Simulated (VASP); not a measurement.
# SiO2 (C2) in VASP: further runs, part 3 of 3

VASP 6.6.1. The steps go on from the part before.

## (5) Single point, PBE (strain +0.1000 x Voigt [0, 1, 0, 0, 0, 0])

File INCAR:

```
SYSTEM = SiO2
PREC = Accurate ; ENCUT = 600
EDIFF = 1E-6 ; ISMEAR = 0
SIGMA = 0.05 ; LREAL = .False.
LASPH = .True. ; NELM = 120
ALGO = Normal ; ISIF = 2
LWAVE = .False. ; LCHARG = .False.
GGA = PE ; NBANDS = 34
GGA_COMPAT = .False.
```

File KPOINTS:

```
regular mesh
0
Gamma
  6 6 4
  0 0 0
```

File POSCAR:

```
SiO2
1.0
    5.0201408610      0.0000000000      0.0000000000
   -2.5100704305      4.7823264678      0.0000000000
    0.0000000000      0.0000000000      5.5089608471
Si O
3 6
Direct
    0.4765148385      0.0000000000      0.3333333333
    1.0000000000      0.4765148385      0.6666666667
    0.5234851615      0.5234851615      0.0000000000
    0.4144616106      0.2557761119      0.2054400650
    0.7442238881      0.1586854988      0.5387733983
    0.8413145012      0.5855383894      0.8721067316
    0.2557761119      0.4144616106      0.7945599350
    0.1586854988      0.7442238881      0.4612266017
    0.5855383894      0.8413145012      0.1278932684
```

Potentials or basis: VASP PAW PBE potentials, release 64 (Si, O).

Started as:

```console
cat potpaw_PBE.64/Si/POTCAR potpaw_PBE.64/O/POTCAR > POTCAR
mpirun -np 1 vasp_std > vasp.out
```

OUTCAR:

```text
SYSTEM = SiO2
   PREC = Accurate
   ENCUT = 600
   EDIFF = 1E-6
   ISMEAR = 0
   LREAL = .False.
   LASPH = .True.
   NELM = 120
   ISIF = 2
   GGA = PE

 ion  position               nearest neighbor table
   1  0.477  0.000  0.333-   9 1.66   5 1.66   8 1.70   4 1.70
   2  0.000  0.477  0.667-   7 1.63   6 1.64   8 1.71   5 1.74   3 3.12   3 3.12
   3  0.523  0.523  0.000-   6 1.63   7 1.64   4 1.71   9 1.74   2 3.12   2 3.12
   4  0.414  0.256  0.205-   1 1.70   3 1.71
   5  0.744  0.159  0.539-   1 1.66   2 1.74
   6  0.841  0.586  0.872-   3 1.63   2 1.64
   7  0.256  0.414  0.795-   2 1.63   3 1.64
   8  0.159  0.744  0.461-   1 1.70   2 1.71
   9  0.586  0.841  0.128-   1 1.66   3 1.74

  LATTYP: Found a base centered orthorhombic cell.
 ALAT       =     5.0201408610
 B/A-ratio  =     1.9052558883
 C/A-ratio  =     1.0973717670

  Lattice vectors:

 A1 = (   2.5100704305,  -4.7823264678,   0.0000000000)
 A2 = (   2.5100704305,   4.7823264678,   0.0000000000)
 A3 = (   0.0000000000,   0.0000000000,   5.5089608471)

Analysis of symmetry for initial positions (statically):
[... 197 lines left out ...]
  band No.  band energies     occupation
      1     -18.9385      2.00000
      2     -17.6502      2.00000
      3     -17.4725      2.00000
      4     -17.1167      2.00000
      5     -16.8183      2.00000
      6     -16.6813      2.00000
[... 877 lines left out ...]
     33      10.7472      0.00000
     34      11.1720      0.00000

 [... further k-points ...]

------------------------ aborting loop because EDIFF is reached ----------------------------------------

  FORCE on cell =-STRESS in cart. coord.  units (eV):
  Direction    XX          YY          ZZ          XY          YZ          ZX
  --------------------------------------------------------------------------------------
  -------------------------------------------------------------------------------------
  Total       -4.9693606    -20.5778729     -8.3486674      0.0000000      0.8038686      0.0000000
  in kB      -60.1985854   -249.2793219   -101.1353388      0.0000000      9.7380245      0.0000000
  external PRESSURE =    -136.8710820 kB  Pullay stress =       0.0000000 kB

 VOLUME and BASIS-vectors are now :
 -----------------------------------------------------------------------------
  energy-cutoff  :      600.00
  volume of cell :      132.26
      direct lattice vectors                 reciprocal lattice vectors
     5.020140861  0.000000000  0.000000000     0.199197598  0.104551624  0.000000000
    -2.510070430  4.782326468  0.000000000     0.000000000  0.209103249  0.000000000
     0.000000000  0.000000000  5.508960847     0.000000000  0.000000000  0.181522437

 POSITION                                       TOTAL-FORCE (eV/Angst)
 -----------------------------------------------------------------------------------
      2.39217      0.00000      1.83632        -0.690722      0.000000     -0.000000
     -1.19609      2.27885      3.67264        -0.497754     -0.217633     -1.876885
      1.31398      2.50348      0.00000        -0.497754      0.217633      1.876885
      1.43864      1.22320      1.13176         0.613183      0.261507     -0.540860
      3.33780      0.75889      2.96808         0.241828      1.843789      0.500981
      2.75377      2.80024      4.80440        -0.011896     -0.400027     -0.226715
      0.24370      1.98209      4.37720        -0.011896      0.400027      0.226715
     -1.07143      3.55912      2.54088         0.613183     -0.261507      0.540860
      0.82773      4.02344      0.70456         0.241828     -1.843789     -0.500981
 -----------------------------------------------------------------------------------
    total drift:                               -0.000388      0.000003      0.000002

  FREE ENERGIE OF THE ION-ELECTRON SYSTEM (eV)
  ---------------------------------------------------
  free  energy   TOTEN  =       -70.1807983698 eV

  energy  without entropy=      -70.1807983698  energy(sigma->0) =      -70.18079837
```

Wall time 5.1 min (1 thread of Oxide Virtual Turin-like, shared host); peak memory 0.35 GiB.

What came out:

```
Free energy            : -70.1808 eV
Pressure               : -13.7 GPa
Largest force          : 1.954 eV/Å
Band gap on the k mesh : 4.64 eV (least direct gap 4.90 eV)
```

Forces in eV/Å, atoms in the order of the input:
```
Si  -0.691  0.000  0.000
Si  -0.498 -0.218 -1.877
Si  -0.498  0.218  1.877
O    0.613  0.262 -0.541
O    0.242  1.844  0.501
O   -0.012 -0.400 -0.227
O   -0.012  0.400  0.227
O    0.613 -0.262  0.541
O    0.242 -1.844 -0.501
```

Caveat: the cell differs from its parent crystal (strain +0.1000 x Voigt [0, 1, 0, 0, 0, 0]); the stress differs along the axes, from -25 to -6 GPa; forces of over 1 eV/Å act on the atoms, so gaps and moduli don't describe the material at rest. A k mesh can miss the band edges.

## (6) Summary

| cell | gap on the mesh (eV) | pressure (GPa) | largest force (eV/Å) |
| --- | --- | --- | --- |
| a = 5.020, b = 5.210, c = 5.509 Å, angles 90.0, 90.0, 118.8°, 9 atoms | 5.23 | -7.9 | 1.21 |
| a = 5.020, b = 5.305, c = 5.509 Å, angles 90.0, 90.0, 118.2°, 9 atoms | 4.95 | -11.0 | 1.62 |
| a = 5.020, b = 5.353, c = 5.509 Å, angles 90.0, 90.0, 118.0°, 9 atoms | 4.80 | -12.4 | 1.80 |
| a = 5.020, b = 5.401, c = 5.509 Å, angles 90.0, 90.0, 117.7°, 9 atoms | 4.64 | -13.7 | 1.95 |

Alike in all rows: task single point; level PBE; potentials or basis VASP PAW PBE potentials, release 64 (Si, O); no spin polarisation; k mesh 6 × 6 × 4; cutoff (eV) 600; smearing gaussian 0.05 eV.

Caveats: forces of over 1 eV/Å act on the atoms, so gaps and moduli don't describe the material at rest; the stress differs along the axes, from -14 to -4 GPa (at least some runs); the stress differs along the axes, from -20 to -5 GPa (at least some runs); the stress differs along the axes, from -22 to -5 GPa (at least some runs); the stress differs along the axes, from -25 to -6 GPa (at least some runs).

Absolute energies hang on the potentials; compare differences alone.
